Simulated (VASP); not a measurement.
# MgS (P6_3mc) in VASP: notebook, part 2 of 2

VASP 6.6.1.

### 3 Relaxation of cell and atoms, PBEsol

This run uses another cell than the first one, of 24.29 Å³/atom, 1.078 times its volume.

Contents of INCAR:

```
  ALGO = Normal
  EDIFF = 1E-7
  EDIFFG = -0.01
  ENCUT = 600
  GGA = PS
  IBRION = 2
  ISIF = 3
  ISMEAR = 0
  LASPH = T
  LCHARG = F
  LREAL = F
  LWAVE = F
  NELM = 100
  NSW = 80
  PREC = Accurate
  SIGMA = 0.02
```

Contents of KPOINTS:

```
k-points
0
Gamma
  6 6 4
```

Contents of POSCAR:

```
MgS
1.0
    4.0803205475      0.0000000000      0.0000000000
   -2.0401602738      3.5336612497      0.0000000000
    0.0000000000      0.0000000000      6.7395096857
Mg S
2 2
Direct
    0.6666666667      0.3333333333      0.5007835325
    0.3333333333      0.6666666667      0.0007835325
    0.6666666667      0.3333333333      0.8742174675
    0.3333333333      0.6666666667      0.3742174675
```

Potentials or basis: VASP PAW PBE potentials, release 64 (Mg, S).

Run with:

```bash
$ cat potpaw_PBE.64/Mg/POTCAR potpaw_PBE.64/S/POTCAR > POTCAR
$ mpirun -np 1 vasp_std > vasp.out
```

OUTCAR:

```text
EDIFF = 1E-7
   EDIFFG = -0.01
   ENCUT = 600
   GGA = PS
   IBRION = 2
   ISIF = 3
   ISMEAR = 0
   LASPH = T
   LREAL = F
   NELM = 100
   NSW = 80
   PREC = Accurate

 ion  position               nearest neighbor table
   1  0.667  0.333  0.501-   4 2.51   4 2.51   4 2.51   3 2.52
   2  0.333  0.667  0.001-   3 2.51   3 2.51   3 2.51   4 2.52
   3  0.667  0.333  0.874-   2 2.51   2 2.51   2 2.51   1 2.52
   4  0.333  0.667  0.374-   1 2.51   1 2.51   1 2.51   2 2.52

  LATTYP: Found a hexagonal cell.
 ALAT       =     4.0803205475
 C/A-ratio  =     1.6517108416

  Lattice vectors:

 A1 = (   4.0803205475,   0.0000000000,   0.0000000000)
 A2 = (  -2.0401602738,   3.5336612497,   0.0000000000)
 A3 = (   0.0000000000,   0.0000000000,   6.7395096857)

Analysis of symmetry for initial positions (statically):
=====================================================================
 Subroutine PRICEL returns:
 Original cell was already a primitive cell.

 Routine SETGRP: Setting up the symmetry group for a
 hexagonal supercell.

 Subroutine GETGRP returns: Found 12 space group operations
 (whereof  6 operations were pure point group operations)
 out of a pool of 24 trial point group operations.

The static configuration has the point symmetry C_3v.
 The point group associated with its full space group is C_6v.

Analysis of symmetry for dynamics (positions and initial velocities):
=====================================================================
 Subroutine PRICEL returns:
 Original cell was already a primitive cell.

 Routine SETGRP: Setting up the symmetry group for a
 hexagonal supercell.

 Subroutine GETGRP returns: Found 12 space group operations
 (whereof  6 operations were pure point group operations)
 out of a pool of 24 trial point group operations.

The dynamic configuration has the point symmetry C_3v.
 The point group associated with its full space group is C_6v.

 Subroutine INISYM returns: Found 12 space group operations
 (whereof  6 operations are pure point group operations),
 and found     1 'primitive' translations
[... 122 lines left out ...]
   AEXX    =    0.0000 exact exchange contribution
   IVDW    =     0    specifies the selected vdW correction
   LEPSILON=     F    determine dielectric tensor
   LRPA    =     F    only Hartree local field effects (RPA)
 conjugate gradient relaxation of ions
 non-spin polarized calculation
 Gauss-broadening in eV      SIGMA  =   0.02
  energy-cutoff  :      600.00
  volume of cell :       97.17
 maximum number of plane-waves:      3260
 NGX is ok and might be reduce to    36
   NGX = 17   NGY = 17   NGZ = 27

--------------------------------------- Ionic step        1  -------------------------------------------

 number of electron      16.0000001 magnetization

 Free energy of the ion-electron system (eV)
  ---------------------------------------------------
  ext. energy  EPLUGINS =         0.00000000
  ---------------------------------------------------
  free energy    TOTEN  =       -17.77580380 eV

  energy without entropy =      -17.77580380  energy(sigma->0) =      -17.77580380

------------------------ aborting loop because EDIFF is reached ----------------------------------------

  FORCE on cell =-STRESS in cart. coord.  units (eV):
  Direction    XX          YY          ZZ          XY          YZ          ZX
  --------------------------------------------------------------------------------------
  -------------------------------------------------------------------------------------
  Total       -2.0410817     -2.0410817     -2.7448895      0.0000000      0.0000000      0.0000000
  in kB      -33.6529763    -33.6529763    -45.2572275      0.0000000      0.0000000      0.0000000
  external PRESSURE =     -37.5210600 kB  Pullay stress =       0.0000000 kB
[... 95 lines left out ...]
  FREE ENERGIE OF THE ION-ELECTRON SYSTEM (eV)
  ---------------------------------------------------
  free  energy   TOTEN  =       -17.8666759818 eV

  energy  without entropy=      -17.8666759818  energy(sigma->0) =      -17.86667598

[... ionic steps 4 to 7 ...]

--------------------------------------- Ionic step        8  -------------------------------------------

 number of electron      16.0000000 magnetization

------------------------ aborting loop because EDIFF is reached ----------------------------------------
[... 71 lines left out ...]
--------------------------------------- Ionic step       10  -------------------------------------------

 number of electron      15.9999999 magnetization

 Free energy of the ion-electron system (eV)
  ---------------------------------------------------
  ext. energy  EPLUGINS =         0.00000000
  ---------------------------------------------------
  free energy    TOTEN  =       -17.87343155 eV

  energy without entropy =      -17.87343155  energy(sigma->0) =      -17.87343155

 E-fermi :   1.2710     XC(G=0):  -8.5954

 val. band max:        1.1674767255   @ k =   0.0000   0.0000   0.0000
 cond. band min:       4.4821474280   @ k =   0.0000   0.0000   0.0000
 fundamental gap:      3.3146707025
 Fermi energy:         1.2709627738

 k-point     1 :       0.0000    0.0000    0.0000
  band No.  band energies     occupation
      1     -10.2569      2.00000
      2      -9.5021      2.00000
      3      -2.1298      2.00000
      4       0.5937      2.00000
      5       0.5937      2.00000
      6       1.0217      2.00000
      7       1.0217      2.00000
      8       1.1675      2.00000
      9       4.4821      0.00000
     10       5.7591      0.00000
     11       8.5799      0.00000
     12       8.5799      0.00000
[... 329 lines left out ...]
  FREE ENERGIE OF THE ION-ELECTRON SYSTEM (eV)
  ---------------------------------------------------
  free  energy   TOTEN  =       -17.8734315486 eV

  energy  without entropy=      -17.8734315486  energy(sigma->0) =      -17.87343155

 reached required accuracy - stopping structural energy minimisation
```

OSZICAR:

```text
N       E                     dE             d eps       ncg     rms          rms(c)
DAV:   1     0.737314847766E+02    0.73731E+02   -0.63995E+03   504   0.118E+03
DAV:   2    -0.115910973262E+02   -0.85323E+02   -0.79435E+02   796   0.169E+02
DAV:   3    -0.186418866297E+02   -0.70508E+01   -0.70181E+01   620   0.558E+01
[... 93 lines left out ...]
DAV:   3    -0.178734338740E+02    0.40000E-05   -0.83602E-06   588   0.223E-02    0.140E-02
DAV:   4    -0.178734320363E+02    0.18377E-05   -0.41941E-06   588   0.134E-02    0.540E-03
DAV:   5    -0.178734317701E+02    0.26623E-06   -0.55554E-07   520   0.543E-03    0.264E-03
DAV:   6    -0.178734315325E+02    0.23754E-06   -0.39714E-08   268   0.163E-03    0.963E-04
DAV:   7    -0.178734315486E+02   -0.16119E-07   -0.48585E-09   256   0.604E-04
  10 F= -.17873432E+02 E0= -.17873432E+02  d E =-.910660E-03
```

CONTCAR:

```text
MgS
   1.00000000000000
     4.0258819136807569    0.0000000000008025    0.0000000000000000
    -2.0129409568890160    3.4865160098655812   -0.0000000000000000
    -0.0000000000000000   -0.0000000000000000    6.4172913485755076
  Mg              S
     2     2
Direct
     0.6666666667000030    0.3333333332999970    0.4964354965195118
     0.3333333332999970    0.6666666667000030    0.9964354965195118
     0.6666666667000030    0.3333333332999970    0.8785655034804928
     0.3333333332999970    0.6666666667000030    0.3785655034804928

  0.00000000E+00  0.00000000E+00  0.00000000E+00
  0.00000000E+00  0.00000000E+00  0.00000000E+00
  0.00000000E+00  0.00000000E+00  0.00000000E+00
  0.00000000E+00  0.00000000E+00  0.00000000E+00
```

Wall time 2.8 min (1 thread of Intel Xeon Platinum 8375C at 2.90GHz (Ice Lake), shared host); peak memory 0.27 GiB.

Results:

* Free energy: -17.8734 eV
* Relaxed volume: 22.52 Å³/atom
* Relaxed cell: a = 4.026 Å, b = 4.026 Å, c = 6.417 Å, α = 90.00°, β = 90.00°, γ = 120.00°
* Space group after relaxing (to 0.05 Å): P6_3mc (No. 186)
* Energy gained by relaxing: 24.4 meV/atom
* Ionic steps: 10
* Pressure after relaxing: 0.0 GPa
* Band gap on the k mesh: 3.31 eV, direct

Step by step:
```csv
step,energy change (eV),largest force (eV/Å),pressure (GPa),volume (Å³)
1,0.0000,0.0460,-3.75,97.17
2,-0.0899,0.0736,0.51,89.39
3,-0.0909,0.0693,0.07,90.06
4,-0.0908,0.0686,-0.02,90.20
5,-0.0927,0.0662,-0.04,90.22
6,-0.0961,0.0626,-0.09,90.29
7,-0.0946,0.0682,-0.22,90.39
8,-0.0967,0.0648,-0.14,90.33
9,-0.0976,0.0140,0.05,90.02
10,-0.0976,0.0006,0.01,90.08
```

Final structure:
```
CELL_PARAMETERS angstrom
4.02588 0.00000 0.00000
-2.01294 3.48652 0.00000
0.00000 0.00000 6.41729
ATOMIC_POSITIONS crystal
Mg 0.66667 0.33333 0.49644
Mg 0.33333 0.66667 0.99644
S 0.66667 0.33333 0.87857
S 0.33333 0.66667 0.37857
```

Caveat: the PAW data sets were made with another functional, which shifts forces and pressure a little. A hybrid or GW would open this gap; PBEsol tends to underestimate it.
